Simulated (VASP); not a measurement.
# InAs in VASP: a series of runs, part 2 of 2

VASP 6.6.1.

### 3 Single point, PBE

INCAR

```
SYSTEM = InAs
ALGO     = Normal         ! electronic algorithm
EDIFF    = 1E-6           ! SCF threshold, eV
ENCUT    = 520            ! plane-wave cutoff, eV
GGA      = PE             ! functional
ISIF     = 2              ! what is computed and relaxed
ISMEAR   = -1             ! smearing method
LASPH    = .True.         ! aspherical terms in the spheres
LCHARG   = .True.         ! write CHGCAR
LELF     = .True.         ! ELF
LREAL    = .False.        ! projectors in reciprocal space
LVHAR    = .True.       
LWAVE    = .False.        ! write WAVECAR
NBANDS   = 46             ! bands
NELM     = 80             ! most SCF steps
PREC     = Accurate       ! precision mode
SIGMA    = 0.02           ! smearing width, eV
```

KPOINTS

```
k-points
0
Gamma
  6 4 1
  0 0 0
```

POSCAR

```
InAs
1.0
    4.3748353788      0.0000000000      0.0000000000
    0.0000000000      6.1869515259      0.0000000000
    0.0000000000      0.0000000000     22.5623000000
In As
4 4
Direct
    0.0000000000      0.8287722982      0.3776947580
    0.5000000000      0.4000470234      0.4445497831
    0.0000000000      0.9000403013      0.5554501274
    0.5000000000      0.3287660015      0.6223049045
    0.5000000000      0.6220295283      0.3423548659
    0.0000000000      0.1491641340      0.4553130210
    0.5000000000      0.6491575505      0.5446874879
    0.0000000000      0.1220231628      0.6576450511
```

Potentials or basis: VASP PAW PBE potentials, release 64 (In_d, As).

Command:

```
> cat potpaw_PBE.64/In_d/POTCAR potpaw_PBE.64/As/POTCAR > POTCAR
> mpirun -np 1 vasp_std > vasp.out
```

OUTCAR:

```text
SYSTEM = InAs
   EDIFF = 1E-6
   ENCUT = 520
   GGA = PE
   ISIF = 2
   ISMEAR = -1
   LASPH = .True.
   LREAL = .False.
   NELM = 80
   PREC = Accurate

 ion  position               nearest neighbor table
   1  0.000  0.829  0.378-   6 2.65   5 2.66   5 2.66   2 3.75   2 3.75
   2  0.500  0.400  0.445-   5 2.68   6 2.69   6 2.69   7 2.73   1 3.75   1 3.75
   3  0.000  0.900  0.555-   8 2.68   7 2.69   7 2.69   6 2.73   4 3.75   4 3.75
   4  0.500  0.329  0.622-   7 2.65   8 2.66   8 2.66   3 3.75   3 3.75
   5  0.500  0.622  0.342-   1 2.66   1 2.66   2 2.68
   6  0.000  0.149  0.455-   1 2.65   2 2.69   2 2.69   3 2.73
   7  0.500  0.649  0.545-   4 2.65   3 2.69   3 2.69   2 2.73
   8  0.000  0.122  0.658-   4 2.66   4 2.66   3 2.68

  LATTYP: Found a simple orthorhombic cell.
 ALAT       =     4.3748353788
 B/A-ratio  =     1.4142135624
 C/A-ratio  =     5.1572911999

  Lattice vectors:

 A1 = (   4.3748353788,   0.0000000000,   0.0000000000)
 A2 = (   0.0000000000,   6.1869515259,   0.0000000000)
 A3 = (   0.0000000000,   0.0000000000,  22.5623000000)

Analysis of symmetry for initial positions (statically):
=====================================================================
 Subroutine PRICEL returns:
 Original cell was already a primitive cell.

 Routine SETGRP: Setting up the symmetry group for a
 simple orthorhombic supercell.

 Subroutine GETGRP returns: Found  2 space group operations
 (whereof  2 operations were pure point group operations)
 out of a pool of  8 trial point group operations.

The static configuration has the point symmetry C_1h.

Analysis of symmetry for dynamics (positions and initial velocities):
=====================================================================
 Subroutine PRICEL returns:
 Original cell was already a primitive cell.

 Routine SETGRP: Setting up the symmetry group for a
 simple orthorhombic supercell.
[... 126 lines left out ...]
  Fermi-wavevector in a.u.,A,eV,Ry     =   0.802746  1.516971  8.767620  0.644402
  Thomas-Fermi vector in A             =   1.910483
   LORBIT       =      0    0 simple, 1 ext, 2 COOP (PROOUT), +10 PAW based schemes
   GGA     = PE    functional components
   LHFCALC =     F    Hartree Fock is set to
   AEXX    =    0.0000 exact exchange contribution
   IVDW    =     0    specifies the selected vdW correction
   LEPSILON=     F    determine dielectric tensor
   LRPA    =     F    only Hartree local field effects (RPA)
 non-spin polarized calculation
  energy-cutoff  :      520.00
  volume of cell :      610.69
 maximum number of plane-waves:     16488
 NGX is ok and might be reduce to    36
   NGX = 17   NGY = 23   NGZ = 83

 number of electron      72.0000001 magnetization

 Free energy of the ion-electron system (eV)
  ---------------------------------------------------
  ext. energy  EPLUGINS =         0.00000000
  ---------------------------------------------------
  free energy    TOTEN  =       -29.38753767 eV

  energy without entropy =      -29.38753767  energy(sigma->0) =      -29.38753767

 E-fermi :  -1.1300     XC(G=0):  -3.9991

 val. band max:       -1.5204000620   @ k =   0.0000   0.0000   0.0000
 cond. band min:      -0.7384200833   @ k =   0.0000   0.0000   0.0000
 fundamental gap:      0.7819799787
 Fermi energy:        -1.1300476691

 k-point     1 :       0.0000    0.0000    0.0000
  band No.  band energies     occupation
      1     -15.9485      2.00000
      2     -15.9429      2.00000
      3     -15.8546      2.00000
      4     -15.8389      2.00000
      5     -15.8114      2.00000
      6     -15.8012      2.00000
[... 577 lines left out ...]
     45       3.3215      0.00000
     46       3.3216      0.00000

------------------------ aborting loop because EDIFF is reached ----------------------------------------

  FORCE on cell =-STRESS in cart. coord.  units (eV):
  Direction    XX          YY          ZZ          XY          YZ          ZX
  --------------------------------------------------------------------------------------
  -------------------------------------------------------------------------------------
  Total       -2.0385223     -0.8310429      0.0568105      0.0000000      0.0001819      0.0000000
  in kB       -5.3481583     -2.1802798      0.1490450      0.0000000      0.0004772      0.0000000
  external PRESSURE =      -2.4597977 kB  Pullay stress =       0.0000000 kB

 VOLUME and BASIS-vectors are now :
 -----------------------------------------------------------------------------
  energy-cutoff  :      520.00
  volume of cell :      610.69
      direct lattice vectors                 reciprocal lattice vectors
     4.374835379  0.000000000  0.000000000     0.228580030  0.000000000  0.000000000
     0.000000000  6.186951526  0.000000000     0.000000000  0.161630489  0.000000000
     0.000000000  0.000000000 22.562300000     0.000000000  0.000000000  0.044321723

 POSITION                                       TOTAL-FORCE (eV/Angst)
 -----------------------------------------------------------------------------------
      0.00000      5.12757      8.52166         0.000000      0.004410      0.004054
      2.18742      2.47507     10.03007         0.000000     -0.001946      0.001216
      0.00000      5.56851     12.53223         0.000000     -0.001822     -0.001280
      2.18742      2.03406     14.04063         0.000000      0.004304     -0.003980
      2.18742      3.84847      7.72431         0.000000     -0.005468     -0.017854
      0.00000      0.92287     10.27291         0.000000      0.002884     -0.002269
      2.18742      4.01631     12.28940         0.000000      0.003073      0.002266
      0.00000      0.75495     14.83798         0.000000     -0.005434      0.017846
 -----------------------------------------------------------------------------------
    total drift:                                0.000000      0.000384      0.000011

  FREE ENERGIE OF THE ION-ELECTRON SYSTEM (eV)
  ---------------------------------------------------
  free  energy   TOTEN  =       -29.3875376750 eV

  energy  without entropy=      -29.3875376748  energy(sigma->0) =      -29.38753767
```

OSZICAR:

```text
N       E                     dE             d eps       ncg     rms          rms(c)
DAV:   1     0.594931633810E+03    0.59493E+03   -0.29235E+04  1160   0.131E+03
DAV:   2     0.329714178462E+02   -0.56196E+03   -0.55158E+03  1270   0.328E+02
DAV:   3    -0.278837179435E+02   -0.60855E+02   -0.60493E+02  1368   0.146E+02
DAV:   4    -0.306213547205E+02   -0.27376E+01   -0.27326E+01  1320   0.343E+01
[... 15 lines left out ...]
DAV:  20    -0.293875197107E+02   -0.98012E-05   -0.22462E-07   850   0.209E-03    0.477E-04
DAV:  21    -0.293875307921E+02   -0.11081E-04   -0.33744E-07   832   0.205E-03    0.445E-04
DAV:  22    -0.293875343427E+02   -0.35506E-05   -0.69331E-08   840   0.182E-03    0.314E-04
DAV:  23    -0.293875373936E+02   -0.30509E-05   -0.94305E-08   798   0.963E-04    0.119E-04
DAV:  24    -0.293875376750E+02   -0.28137E-06   -0.76887E-09   744   0.722E-04
   1 F= -.29387538E+02 E0= -.29387538E+02  d E =-.221636E-09
```

Run time: 6.2 min. Hardware: 1 thread of AMD EPYC 9R45 (Zen 5), shared host; peak memory 0.7 GiB.

What came out:

```yaml
Free_energy: -29.3875 eV
Largest_force: 0.019 eV/Å
Band_gap_on_the_k_mesh: 0.78 eV
```

Forces in eV/Å, atoms in the order of the input:
```
In   0.000  0.004  0.004
In   0.000 -0.002  0.001
In   0.000 -0.002 -0.001
In   0.000  0.004 -0.004
As   0.000 -0.005 -0.018
As   0.000  0.003 -0.002
As   0.000  0.003  0.002
As   0.000 -0.005  0.018
```

Caveat: there is no dipole correction, which matters where the two faces differ; semilocal functionals underestimate gaps, and a narrow one can read as zero; spin-orbit coupling is left out, which moves the levels of the heavy elements.
